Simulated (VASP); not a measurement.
# ZnGeP2 (I-42d) in VASP: a series of runs

The runs below take ZnGeP2 through single point, relaxation of cell and atoms, with r2SCAN, LDA.

Program: VASP 6.6.1. These are calculated values, not measurements. Logs are shortened: lines on timing, memory, paths and dates and some standing lists are left out, and cuts for length are marked.

## 1. The cell of the first run

It takes space group I-42d (No. 122, tetragonal). The conventional cell has a = 5.446 Å, b = 5.446 Å, c = 10.733 Å, α = 90.00°, β = 90.00°, γ = 90.00°. Within 3.1 Å of Zn (site symmetry -4) lie 4 P at 2.36 Å. Within 3.1 Å of Ge (site symmetry -4) lie 4 P at 2.33 Å. P (site symmetry 2) has 2 Ge at 2.33 Å and 2 Zn at 2.36 Å within 3.1 Å.

## 2. Single point, r2SCAN

Input file POSCAR:

```
ZnGeP2
1.0
   -2.7228410900      2.7228410900      5.3665597600
    2.7228410900     -2.7228410900      5.3665597600
    2.7228410900      2.7228410900     -5.3665597600
Zn Ge P
2 2 4
Direct
    0.0000000000      0.0000000000      0.0000000000
    0.7500000000      0.2500000000      0.5000000000
    0.5000000000      0.5000000000      0.0000000000
    0.2500000000      0.7500000000      0.5000000000
    0.3750000000      0.3791932700      0.5041932700
    0.6208067300      0.1250000000      0.9958067300
    0.8750000000      0.8708067300      0.4958067300
    0.1291932700      0.6250000000      0.0041932700
```

Input file INCAR.step1:

```
SYSTEM = ZnGeP2
PREC     = Accurate       ! precision mode
ENCUT    = 550            ! plane-wave cutoff, eV
ISMEAR   = -1             ! smearing method
SIGMA    = 0.02           ! smearing width, eV
LREAL    = .False.        ! projectors in reciprocal space
LASPH    = .True.         ! aspherical terms in the spheres
NELM     = 120            ! most SCF steps
NBANDS   = 46             ! bands
GGA      = PE             ! functional
ALGO     = Normal         ! electronic algorithm
EDIFF    = 1E-5           ! SCF threshold, eV
LWAVE    = .True.         ! write WAVECAR
LCHARG   = .False.        ! write CHGCAR
GGA_COMPAT= .False.
```

Input file INCAR.step2:

```
SYSTEM = ZnGeP2
PREC     = Accurate       ! precision mode
ENCUT    = 550            ! plane-wave cutoff, eV
EDIFF    = 1E-6           ! SCF threshold, eV
ISMEAR   = -1             ! smearing method
SIGMA    = 0.02           ! smearing width, eV
LREAL    = .False.        ! projectors in reciprocal space
LASPH    = .True.         ! aspherical terms in the spheres
NELM     = 120            ! most SCF steps
ALGO     = Normal         ! electronic algorithm
ISIF     = 2              ! what is computed and relaxed
LWAVE    = .False.        ! write WAVECAR
LCHARG   = .False.        ! write CHGCAR
METAGGA  = R2SCAN         ! meta-GGA
LMIXTAU  = .True.       
NBANDS   = 46             ! bands
ISTART   = 1            
GGA_COMPAT= .False.
```

Input file KPOINTS:

```
regular mesh
0
Gamma
  8 8 8
  0 0 0
```

Potentials or basis: VASP PAW PBE potentials, release 64 (Zn, Ge_d, P).

Run with:

```console
$ cat potpaw_PBE.64/Zn/POTCAR potpaw_PBE.64/Ge_d/POTCAR potpaw_PBE.64/P/POTCAR > POTCAR
$ cp INCAR.step1 INCAR
$ mpirun -np 1 vasp_std > vasp.out
$ cp INCAR.step2 INCAR
$ mpirun -np 1 vasp_std > vasp.out
```

OUTCAR:

```text
SYSTEM = ZnGeP2
   PREC = Accurate
   ENCUT = 550
   EDIFF = 1E-6
   ISMEAR = -1
   LREAL = .False.
   LASPH = .True.
   NELM = 120
   ISIF = 2
   METAGGA = R2SCAN
   ISTART = 1

 ion  position               nearest neighbor table
   1  0.000  0.000  0.000-   5 2.36   6 2.36   8 2.36   7 2.36
   2  0.750  0.250  0.500-   8 2.36   5 2.36   7 2.36   6 2.36
   3  0.500  0.500  0.000-   5 2.33   6 2.33   7 2.33   8 2.33
   4  0.250  0.750  0.500-   6 2.33   7 2.33   8 2.33   5 2.33
   5  0.375  0.379  0.504-   3 2.33   4 2.33   2 2.36   1 2.36
   6  0.621  0.125  0.996-   3 2.33   4 2.33   1 2.36   2 2.36
   7  0.875  0.871  0.496-   3 2.33   4 2.33   2 2.36   1 2.36
   8  0.129  0.625  0.004-   4 2.33   3 2.33   1 2.36   2 2.36

  LATTYP: Found a body centered tetragonal cell.
 ALAT       =     5.4456821800
 C/A-ratio  =     1.9709412274

  Lattice vectors:

 A1 = (  -2.7228410900,   2.7228410900,   5.3665597600)
 A2 = (   2.7228410900,  -2.7228410900,   5.3665597600)
 A3 = (   2.7228410900,   2.7228410900,  -5.3665597600)

Analysis of symmetry for initial positions (statically):
=====================================================================
 Subroutine PRICEL returns:
 Original cell was already a primitive cell.

 Routine SETGRP: Setting up the symmetry group for a
 body centered tetragonal supercell.

 Subroutine GETGRP returns: Found  8 space group operations
 (whereof  4 operations were pure point group operations)
 out of a pool of 16 trial point group operations.

The static configuration has the point symmetry S_4 .
 The point group associated with its full space group is D_2d.

Analysis of symmetry for dynamics (positions and initial velocities):
=====================================================================
 Subroutine PRICEL returns:
 Original cell was already a primitive cell.

 Routine SETGRP: Setting up the symmetry group for a
 body centered tetragonal supercell.

 Subroutine GETGRP returns: Found  8 space group operations
 (whereof  4 operations were pure point group operations)
 out of a pool of 16 trial point group operations.

The dynamic configuration has the point symmetry S_4 .
 The point group associated with its full space group is D_2d.

 Subroutine INISYM returns: Found  8 space group operations
 (whereof  4 operations are pure point group operations),
 and found     1 'primitive' translations

----------------------------------------------------------------------------------------

                                     Primitive cell

  volume of cell :     159.1478

  direct lattice vectors                    reciprocal lattice vectors
    -2.722841090  2.722841090  5.366559760     0.000000000  0.183631723  0.093169558
     2.722841090 -2.722841090  5.366559760     0.183631723  0.000000000  0.093169558
     2.722841090  2.722841090 -5.366559760     0.183631723  0.183631723  0.000000000

  length of vectors
     6.605126105  6.605126105  6.605126105     0.205915459  0.205915459  0.259694473

  position of ions in fractional coordinates (direct lattice)
     0.000000000  0.000000000  0.000000000
     0.750000000  0.250000000  0.500000000
     0.500000000  0.500000000  0.000000000
     0.250000000  0.750000000  0.500000000
     0.375000000  0.379193270  0.504193270
     0.620806730  0.125000000  0.995806730
     0.875000000  0.870806730  0.495806730
     0.129193270  0.625000000  0.004193270

  ion indices of the primitive-cell ions
   primitive index   ion index
                 1           1
                 2           2
                 3           3
                 4           4
                 5           5
                 6           6
                 7           7
                 8           8

----------------------------------------------------------------------------------------

 KPOINTS: regular mesh

Automatic generation of k-mesh.
 Grid dimensions read from file:
 generate k-points for:    8    8    8

 Generating k-lattice:

  Cartesian coordinates                     Fractional coordinates (reciprocal lattice)
     0.000000000  0.022953965  0.011646195     0.125000000 -0.000000000  0.000000000
     0.022953965  0.000000000  0.011646195    -0.000000000  0.125000000  0.000000000
     0.022953965  0.022953965  0.000000000     0.000000000  0.000000000  0.125000000

  Length of vectors
     0.025739432  0.025739432  0.032461809

  Shift w.r.t. Gamma in fractional coordinates (k-lattice)
     0.000000000  0.000000000  0.000000000

 Subroutine IBZKPT returns following result:
 ===========================================

 Found     59 irreducible k-points:

 Following reciprocal coordinates:
            Coordinates               Weight
  0.000000  0.000000  0.000000      1.000000
  0.125000  0.000000 -0.000000      8.000000
  0.250000  0.000000 -0.000000      8.000000
  0.375000 -0.000000  0.000000      8.000000
  0.500000  0.000000 -0.000000      4.000000
  0.125000  0.125000 -0.000000      8.000000
[... 16 lines left out ...]
  0.250000  0.125000  0.125000     16.000000
  0.375000  0.125000  0.125000      8.000000
 [... further k-points ...]
   k-points           NKPTS =     59   k-points in BZ     NKDIM =     59   number of bands    NBANDS=     46
   number of dos      NEDOS =    301   number of ions     NIONS =      8
   total plane-waves  NPLWV = 157464
   dimension x,y,z NGX =    54 NGY =   54 NGZ =   54
   dimension x,y,z NGXF=   108 NGYF=  108 NGZF=  108
   ions per type =               2   2   4
   NGX,Y,Z   is equivalent  to a cutoff of  13.59, 13.59, 13.59 a.u.
   NGXF,Y,Z  is equivalent  to a cutoff of  27.18, 27.18, 27.18 a.u.
 SYSTEM =  ZnGeP2
   PREC   = accura    normal or accurate (medium, high low for compatibility)
   ISTART =      1    job   : 0-new  1-cont  2-samecut
   ICHARG =      0    charge: 1-file 2-atom 10-const
   ISPIN  =      1    spin polarized calculation?
   LNONCOLLINEAR =      F non collinear calculations
   LSORBIT =      F    spin-orbit coupling
   LASPH  =      T    aspherical Exc in radial PAW
   ENCUT  =  550.0 eV  40.42 Ry    6.36 a.u.  12.63 12.63 12.63*2*pi/ulx,y,z
   NELM   =    120;   NELMIN=  2; NELMDL=  0     # of ELM steps
   EDIFF  = 0.1E-05   stopping-criterion for ELM
   LREAL  =      F    real-space projection
   EDIFFG = 0.1E-04   stopping-criterion for IOM
   NSW    =      0    number of steps for IOM
   IBRION =     -1    ionic relax: 0-MD 1-quasi-New 2-CG
   NFREE  =      0    steps in history (QN), initial steepest desc. (CG)
   ISIF   =      2    stress and relaxation
   ISYM   =      2    0-nonsym 1-usesym 2-fastsym
   POTIM  = 0.5000    time-step for ionic-motion
   TEBEG  =    0.0;   TEEND  =   0.0 temperature during run
   PSTRESS=    0.0 pullay stress
   NELECT =      72.0000    total number of electrons
   NUPDOWN=      -1.0000    fix difference up-down
   EMIN   =  10.00;   EMAX   =-10.00  energy-range for DOS
   EFERMI =   0.00;   METHOD = LEGACY
   ISMEAR =    -1;   SIGMA  =   0.02  broadening in eV -4-tet -1-fermi 0-gaus
   EFERMI_NEDOS =   21; number of points for ismear=-14 and -15
   IALGO  =     38    algorithm
   IMIX   =      4    mixing-type and parameters
     AMIX     =   0.40;   BMIX     =  1.00
     AMIX_MAG =   1.60;   BMIX_MAG =  1.00
  volume/ion in A,a.u.               =      19.89       134.25
  Fermi-wavevector in a.u.,A,eV,Ry     =   1.256759  2.374931 21.489643  1.579444
  Thomas-Fermi vector in A             =   2.390452
   LORBIT       =      0    0 simple, 1 ext, 2 COOP (PROOUT), +10 PAW based schemes
   METAGGA = R2SCAN    functional components
   LHFCALC =     F    Hartree Fock is set to
   AEXX    =    0.0000 exact exchange contribution
   IVDW    =     0    specifies the selected vdW correction
   LEPSILON=     F    determine dielectric tensor
   LRPA    =     F    only Hartree local field effects (RPA)
 non-spin polarized calculation
  energy-cutoff  :      550.00
  volume of cell :      159.15
 maximum number of plane-waves:      4705
 NGX is ok and might be reduce to    54

 number of electron      72.0000015 magnetization

 Free energy of the ion-electron system (eV)
  ---------------------------------------------------
  ext. energy  EPLUGINS =         0.00000000
  ---------------------------------------------------
  free energy    TOTEN  =       -83.76605481 eV

  energy without entropy =      -83.76605481  energy(sigma->0) =      -83.76605481

 E-fermi :   4.6108     XC(G=0): -10.5519

 val. band max:        4.2058415497   @ k =   0.0000   0.0000   0.0000
 cond. band min:       5.7092874658   @ k =   0.5000   0.5000   0.5000
 fundamental gap:      1.5034459161
 Fermi energy:         4.6108225513

 k-point     1 :       0.0000    0.0000    0.0000
  band No.  band energies     occupation
      1     -21.3635      2.00000
      2     -21.3620      2.00000
      3     -21.3620      2.00000
      4     -21.3566      2.00000
      5     -21.3500      2.00000
      6     -21.3500      2.00000
[... 38 lines left out ...]
     45       9.5894      0.00000
     46       9.6461      0.00000

 k-point     2 :       0.1250    0.0000   -0.0000
  band No.  band energies     occupation
      1     -21.3635      2.00000
      2     -21.3620      2.00000
      3     -21.3617      2.00000
      4     -21.3567      2.00000
      5     -21.3504      2.00000
      6     -21.3498      2.00000
[... 38 lines left out ...]
     45       9.4949      0.00000
     46      10.0064      0.00000

 k-point     3 :       0.2500    0.0000   -0.0000
  band No.  band energies     occupation
      1     -21.3635      2.00000
      2     -21.3622      2.00000
      3     -21.3611      2.00000
      4     -21.3566      2.00000
      5     -21.3516      2.00000
      6     -21.3494      2.00000
[... 1018 lines left out ...]
     45       9.9950      0.00000
     46      10.4114      0.00000

 k-point    24 :       0.3750    0.1250    0.1250
  band No.  band energies     occupation
      1     -21.3627      2.00000
      2     -21.3627      2.00000
      3     -21.3592      2.00000
      4     -21.3550      2.00000
      5     -21.3547      2.00000
      6     -21.3508      2.00000
[... 38 lines left out ...]
     45       9.9494      0.00000
     46      10.2732      0.00000

 [... further k-points ...]
[... 5 lines left out ...]
  --------------------------------------------------------------------------------------
  -------------------------------------------------------------------------------------
  Total       -0.0748210     -0.0748210     -0.1005346      0.0000000     -0.0000000      0.0000000
  in kB       -0.7532398     -0.7532398     -1.0121047      0.0000000     -0.0000000      0.0000000
  external PRESSURE =      -0.8395281 kB  Pullay stress =       0.0000000 kB

 VOLUME and BASIS-vectors are now :
 -----------------------------------------------------------------------------
  energy-cutoff  :      550.00
  volume of cell :      159.15
      direct lattice vectors                 reciprocal lattice vectors
    -2.722841090  2.722841090  5.366559760     0.000000000  0.183631723  0.093169558
     2.722841090 -2.722841090  5.366559760     0.183631723  0.000000000  0.093169558
     2.722841090  2.722841090 -5.366559760     0.183631723  0.183631723  0.000000000

 POSITION                                       TOTAL-FORCE (eV/Angst)
 -----------------------------------------------------------------------------------
      0.00000      0.00000      0.00000         0.000000      0.000000     -0.000000
     -0.00000      2.72284      2.68328         0.000000      0.000000      0.000000
      0.00000      0.00000      5.36656         0.000000      0.000000     -0.000000
      2.72284     -0.00000      2.68328         0.000000     -0.000000     -0.000000
      1.38426      1.36142      1.34164         0.011822      0.000000      0.000000
      1.36142      4.06143     -1.34164         0.000000     -0.011822     -0.000000
      1.33859      1.36142      6.70820        -0.011822      0.000000     -0.000000
      1.36142     -1.33859      4.02492         0.000000      0.011822      0.000000
 -----------------------------------------------------------------------------------
    total drift:                               -0.000001     -0.000001     -0.000000

  FREE ENERGIE OF THE ION-ELECTRON SYSTEM (eV)
  ---------------------------------------------------
  free  energy   TOTEN  =       -83.7660548129 eV

  energy  without entropy=      -83.7660548129  energy(sigma->0) =      -83.76605481
```

Wall time 26 min (1 thread of Intel Xeon 6975P-C (Granite Rapids), shared host); peak memory 0.67 GiB.

What came out:

* Free energy: -83.7661 eV
* Pressure: -0.1 GPa
* Largest force: 0.012 eV/Å
* Band gap on the k mesh: 1.50 eV (least direct gap 1.64 eV)

Forces on the atoms (eV/Å):
```
Zn   0.000  0.000  0.000
Zn   0.000  0.000  0.000
Ge   0.000  0.000  0.000
Ge   0.000  0.000  0.000
P    0.012  0.000  0.000
P    0.000 -0.012  0.000
P   -0.012  0.000  0.000
P    0.000  0.012  0.000
```

Levels at points of the mesh, in eV from the valence-band top:
| k point | band 34 | band 35 | band 36 | band 37 | band 38 | band 39 |
| --- | --- | --- | --- | --- | --- | --- |
| (0.00, 0.00, 0.00) | -0.08 | -0.08 | 0.00 | 1.64 | 1.84 | 1.91 |
| (0.50, 0.00, 0.00) | -1.93 | -1.70 | -0.99 | 2.69 | 2.81 | 3.09 |
| (0.50, 0.50, 0.00) | -1.25 | -0.78 | -0.78 | 1.56 | 1.56 | 3.38 |
| (0.50, 0.50, 0.50) | -2.01 | -1.41 | -1.41 | 1.50 | 1.50 | 1.73 |

Caveat: the PAW data sets were made with another functional, which shifts forces and pressure a little.

(Part 1 of 3 ends here.)
